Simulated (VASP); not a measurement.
# Ac2S (Fm-3m) in VASP: single point with PBEsol

Aim: the single point of Ac2S with PBEsol.

Everything below comes from runs of VASP 6.6.1. Logs are shortened: lines on timing, memory, paths and dates and some standing lists are left out, and cuts for length are marked.

## Step 1: The cell of the first run

The structure is cubic, space group Fm-3m (No. 225). The conventional cell has a = 7.232 Å, b = 7.232 Å, c = 7.232 Å, α = 90.00°, β = 90.00°, γ = 90.00°. Within 4.1 Å of Ac (site symmetry -43m) lie 4 S at 3.13 Å and 6 Ac at 3.62 Å. S (site symmetry m-3m) has 8 Ac at 3.13 Å within 4.1 Å.

## Step 2: Single point, PBEsol

Contents of POSCAR:

```
Ac2S
1.0
    0.0000000000      3.6161892968      3.6161892968
    3.6161892968      0.0000000000      3.6161892968
    3.6161892968      3.6161892968      0.0000000000
Ac S
2 1
Direct
    0.2500000000      0.2500000000      0.2500000000
    0.7500000000      0.7500000000      0.7500000000
    0.0000000000      0.0000000000      0.0000000000
```

Contents of INCAR.step1:

```
SYSTEM = Ac2S
PREC = Accurate ; ENCUT = 520
EDIFF = 1E-6 ; ISMEAR = 0
SIGMA = 0.05 ; LREAL = .False.
LASPH = .True. ; NELM = 100
ALGO = Fast ; ISIF = 2
LWAVE = .False. ; LCHARG = .True.
LMAXMIX = 6 ; GGA = PS
NBANDS = 21
```

Contents of KPOINTS.step1:

```
regular mesh
0
Gamma
  8 8 8
  0 0 0
```

Contents of INCAR.step2:

```
SYSTEM = Ac2S
PREC = Accurate ; ENCUT = 520
EDIFF = 1E-6 ; ISMEAR = -5
SIGMA = 0.05 ; LREAL = .False.
LASPH = .True. ; NELM = 100
ALGO = Fast ; ISIF = 2
LWAVE = .False. ; LCHARG = .False.
LMAXMIX = 6 ; GGA = PS
LORBIT = 11 ; NEDOS = 1001
ICHARG = 11
```

Contents of KPOINTS.step2:

```
regular mesh
0
Gamma
  12 12 12
  0 0 0
```

Potentials or basis: VASP PAW PBE potentials, release 64 (Ac, S).

Launch:

```
cat potpaw_PBE.64/Ac/POTCAR potpaw_PBE.64/S/POTCAR > POTCAR
cp INCAR.step1 INCAR
cp KPOINTS.step1 KPOINTS
mpirun -np 1 vasp_std > vasp.out
cp INCAR.step2 INCAR
cp KPOINTS.step2 KPOINTS
mpirun -np 1 vasp_std > vasp.out
```

OUTCAR:

```text
SYSTEM = Ac2S
   PREC = Accurate
   ENCUT = 520
   EDIFF = 1E-6
   ISMEAR = -5
   LREAL = .False.
   LASPH = .True.
   NELM = 100
   ISIF = 2
   GGA = PS
   LORBIT = 11
   ICHARG = 11

 ion  position               nearest neighbor table
   1  0.250  0.250  0.250-   3 3.13   3 3.13   3 3.13   3 3.13   2 3.62   2 3.62   2 3.62   2 3.62
                             2 3.62   2 3.62
   2  0.750  0.750  0.750-   3 3.13   3 3.13   3 3.13   3 3.13   1 3.62   1 3.62   1 3.62   1 3.62
                             1 3.62   1 3.62
   3  0.000  0.000  0.000-   2 3.13   2 3.13   2 3.13   1 3.13   2 3.13   1 3.13   1 3.13   1 3.13

  LATTYP: Found a face centered cubic cell.
 ALAT       =     7.2323785936

  Lattice vectors:

 A1 = (   0.0000000000,   3.6161892968,   3.6161892968)
 A2 = (   3.6161892968,   0.0000000000,   3.6161892968)
 A3 = (   3.6161892968,   3.6161892968,   0.0000000000)

Analysis of symmetry for initial positions (statically):
=====================================================================
 Subroutine PRICEL returns:
 Original cell was already a primitive cell.

 Routine SETGRP: Setting up the symmetry group for a
 face centered cubic supercell.

 Subroutine GETGRP returns: Found 48 space group operations
 (whereof 48 operations were pure point group operations)
 out of a pool of 48 trial point group operations.

The static configuration has the point symmetry O_h .

Analysis of symmetry for dynamics (positions and initial velocities):
=====================================================================
 Subroutine PRICEL returns:
 Original cell was already a primitive cell.

 Routine SETGRP: Setting up the symmetry group for a
 face centered cubic supercell.

 Subroutine GETGRP returns: Found 48 space group operations
 (whereof 48 operations were pure point group operations)
 out of a pool of 48 trial point group operations.

The dynamic configuration has the point symmetry O_h .

 Subroutine INISYM returns: Found 48 space group operations
 (whereof 48 operations are pure point group operations),
 and found     1 'primitive' translations

----------------------------------------------------------------------------------------

                                     Primitive cell

  volume of cell :      94.5765

  direct lattice vectors                    reciprocal lattice vectors
     0.000000000  3.616189297  3.616189297    -0.138267098  0.138267098  0.138267098
     3.616189297  0.000000000  3.616189297     0.138267098 -0.138267098  0.138267098
[... 99 lines left out ...]
   PSTRESS=    0.0 pullay stress
   NELECT =      28.0000    total number of electrons
   NUPDOWN=      -1.0000    fix difference up-down
   EMIN   =  10.00;   EMAX   =-10.00  energy-range for DOS
   EFERMI =   0.00;   METHOD = LEGACY
   ISMEAR =    -5;   SIGMA  =   0.05  broadening in eV -4-tet -1-fermi 0-gaus
   EFERMI_NEDOS =   21; number of points for ismear=-14 and -15
   IALGO  =     68    algorithm
   IMIX   =      4    mixing-type and parameters
     AMIX     =   0.40;   BMIX     =  1.00
     AMIX_MAG =   1.60;   BMIX_MAG =  1.00
  volume/ion in A,a.u.               =      31.53       212.74
  Fermi-wavevector in a.u.,A,eV,Ry     =   1.091105  2.061889 16.197859  1.190509
  Thomas-Fermi vector in A             =   2.227343
   LORBIT       =     11    0 simple, 1 ext, 2 COOP (PROOUT), +10 PAW based schemes
   GGA     = PS    functional components
   LHFCALC =     F    Hartree Fock is set to
   AEXX    =    0.0000 exact exchange contribution
   IVDW    =     0    specifies the selected vdW correction
   LEPSILON=     F    determine dielectric tensor
   LRPA    =     F    only Hartree local field effects (RPA)
 non-spin polarized calculation
 RMM-DIIS sequential band-by-band and
 Fermi weights with tetrahedron method with Bloechl corrections
  energy-cutoff  :      520.00
  volume of cell :       94.58
 maximum number of plane-waves:      2637
 NGX is ok and might be reduce to    40

 number of electron      28.0000001 magnetization

 Free energy of the ion-electron system (eV)
  ---------------------------------------------------
  ext. energy  EPLUGINS =         0.00000000
  ---------------------------------------------------
  free energy    TOTEN  =       -15.91501832 eV

  energy without entropy =      -15.91501832  energy(sigma->0) =      -15.91501832

 E-fermi :   7.4604     XC(G=0): -10.1626

 val. band max:        7.4788440251   @ k =  -0.4167   0.3333   0.0833
 cond. band min:       7.3950191358   @ k =  -0.2500   0.5000   0.2500
 fundamental gap:     -0.0838248892
 Fermi energy:         7.4604174416

 k-point     1 :       0.0000    0.0000    0.0000
  band No.  band energies     occupation
      1     -28.2662      2.00000
      2     -27.9584      2.00000
      3      -8.5107      2.00000
      4      -8.5107      2.00000
      5      -8.5107      2.00000
      6      -7.4079      2.00000
[... 481 lines left out ...]
      5      -8.3043      2.00000
      6      -7.8949      2.00000
[... 10 lines left out ...]
     17       8.8215      0.00000
     18       9.8878      0.00000

 [... further k-points ...]

------------------------ aborting loop because EDIFF is reached ----------------------------------------

  FORCE on cell =-STRESS in cart. coord.  units (eV):
  Direction    XX          YY          ZZ          XY          YZ          ZX
  --------------------------------------------------------------------------------------
  -------------------------------------------------------------------------------------
  Total        0.0062298      0.0062298      0.0062298      0.0000000      0.0000000     -0.0000000
  in kB        0.1055366      0.1055366      0.1055366      0.0000000      0.0000000     -0.0000000
  external PRESSURE =       0.1055366 kB  Pullay stress =       0.0000000 kB

 VOLUME and BASIS-vectors are now :
 -----------------------------------------------------------------------------
  energy-cutoff  :      520.00
  volume of cell :       94.58
      direct lattice vectors                 reciprocal lattice vectors
     0.000000000  3.616189297  3.616189297    -0.138267098  0.138267098  0.138267098
     3.616189297  0.000000000  3.616189297     0.138267098 -0.138267098  0.138267098
     3.616189297  3.616189297  0.000000000     0.138267098  0.138267098 -0.138267098

 POSITION                                       TOTAL-FORCE (eV/Angst)
 -----------------------------------------------------------------------------------
      1.80809      1.80809      1.80809         0.000000      0.000000      0.000000
      5.42428      5.42428      5.42428        -0.000000      0.000000     -0.000000
      0.00000      0.00000      0.00000        -0.000000     -0.000000     -0.000000
 -----------------------------------------------------------------------------------
    total drift:                               -0.000000     -0.000000      0.000000

  FREE ENERGIE OF THE ION-ELECTRON SYSTEM (eV)
  ---------------------------------------------------
  free  energy   TOTEN  =       -15.9150183173 eV

  energy  without entropy=      -15.9150183173  energy(sigma->0) =      -15.91501832

 total charge

# of ion       s       p       d       f       tot
--------------------------------------------------
    1        2.069   5.530   0.774   0.080   8.454
    2        2.069   5.530   0.774   0.080   8.454
    3        1.327   2.349   0.000   0.000   3.676
--------------------------------------------------
tot          5.466  13.409   1.548   0.161  20.584
```

OSZICAR.step1:

```text
N       E                     dE             d eps       ncg     rms          rms(c)
DAV:   1     0.287285698732E+03    0.28729E+03   -0.10771E+04  1218   0.119E+03
DAV:   2     0.187672239653E+02   -0.26852E+03   -0.26276E+03  1498   0.341E+02
DAV:   3    -0.142361673786E+02   -0.33003E+02   -0.32363E+02  2212   0.116E+02
[... 14 lines left out ...]
RMM:  18    -0.159172799517E+02   -0.40412E-05   -0.40063E-05  1639   0.219E-02    0.189E-03
RMM:  19    -0.159172830585E+02   -0.31068E-05   -0.32643E-05  1549   0.181E-02    0.190E-03
RMM:  20    -0.159172846824E+02   -0.16240E-05   -0.17334E-05  1498   0.151E-02    0.594E-04
RMM:  21    -0.159172860671E+02   -0.13846E-05   -0.14111E-05  1410   0.128E-02    0.882E-04
RMM:  22    -0.159172868650E+02   -0.79790E-06   -0.81987E-06  1315   0.105E-02
   1 F= -.15917287E+02 E0= -.15914795E+02  d E =-.498379E-02
```

It took 5.1 min on 1 thread of Intel Xeon 6975P-C (Granite Rapids), shared host; peak memory 0.32 GiB.

What came out:

```
Valence electrons inside the program's atomic spheres : Ac 8.45; S 3.68
```

Caveat: the PAW data sets were made with another functional, which shifts forces and pressure a little; spin-orbit coupling is left out, which moves the levels of the heavy elements.
